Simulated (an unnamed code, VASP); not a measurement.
## One calculation of SnO2, two programs

INCAR

```
PREC = Accurate
ENCUT = 520
EDIFF = 1E-6
ISMEAR = 0
SIGMA = 0.05
LREAL = False
LASPH = True
NELM = 100
ALGO = Normal
ISIF = 2
LWAVE = False
LCHARG = False
GGA = PS
NBANDS = 35
LUSENCCL = False
```

KPOINTS

```
Automatic mesh
0
Gamma
  10 10 10
```

The input POSCAR:

```
SnO2
1.0
   -2.0054999738      2.0054999738      5.1227446880
    2.0054999738     -2.0054999738      5.1227446880
    2.0054999738      2.0054999738     -5.1227446880
Sn O
2 4
Direct
    0.7500000000      0.2500000000      0.5000000000
    0.0000000000      0.0000000000      0.0000000000
    0.7090891538      0.8536914992     -0.1446023454
    0.9529187786      0.4529187786      0.5000000000
    0.2029187786      0.2029187786      0.0000000000
    0.5470812214      0.0470812214      0.5000000000
```

Input for the unnamed code:

```yaml
crystal:
  lattice:
    - [-2.0054999738, 2.0054999738, 5.122744688]
    - [2.0054999738, -2.0054999738, 5.122744688]
    - [2.0054999738, 2.0054999738, -5.122744688]
  atoms:
    - { symbol: Sn, position: [0.75, 0.25, 0.5] }
    - { symbol: Sn, position: [0.0, 0.0, 0.0] }
    - { symbol: O, position: [0.7090891538, 0.8536914992, -0.1446023454] }
    - { symbol: O, position: [0.9529187786, 0.4529187786, 0.5] }
    - { symbol: O, position: [0.2029187786, 0.2029187786, 0.0] }
    - { symbol: O, position: [0.5470812214, 0.0470812214, 0.5] }
basis:
  ecutwfc: 420
kpoints:
  mp_grid: { grid: [10, 10, 10] }
hamiltonian:
  xc: pbesol
  pseudopotentials: { kind: paw, paw: { folder: soft_1 } }
scf:
  occupations: { method: gaussian, width: 0.05 }
output:
  forces: true
  stress: true
  eigenvalues: true
```

Alike in both runs: task single point; functional PBEsol; k mesh 10 × 10 × 10; occupations gaussian, width 0.05 eV; no spin polarisation.

|  | VASP | unnamed code |
| --- | --- | --- |
| version | VASP 6.6.1 | unnamed code |
| potentials or method | VASP PAW PBE potentials, release 64 (Sn_d, O) | scalar-relativistic, plane waves, PAW |
| plane-wave cutoff (eV) | 520 | 420 |
| valence electrons in the cell | 52 | 52 |

```csv
,VASP,unnamed code,unnamed code less VASP
gap on the k mesh at the Fermi level (eV),0.69,0.71,+0.021
least direct gap on the mesh (eV),1.31,1.33,+0.019
pressure (GPa),21.3,21.6,+0.25
"traceless stress, the component that is largest in VASP (GPa)",24.94,26.08,+1.138
rms of the force components (eV/Å),6.243,6.506,+0.2631
```

VASP's potentials were made for PBE, not for PBEsol, and the unnamed code warns of the same on its side. Atom by atom the forces differ by 0.272 eV/Å (rms over components). The functional is the same, so the differences come from potentials, cutoffs and numerics.

Run times:

- unnamed code: 91 s of wall time on 2 threads of an Arm Neoverse N1, started by `dft run input.yaml --threads 2 --pin off --max-ram 4096MiB --backend cpu --events-out ev --progress --plain --runs-dir out`.

Each time is that of a single run on a host shared with other jobs, which can slow it. A time includes anything else that the run computed. The unnamed code was a development build. These times show the scale of the cost.
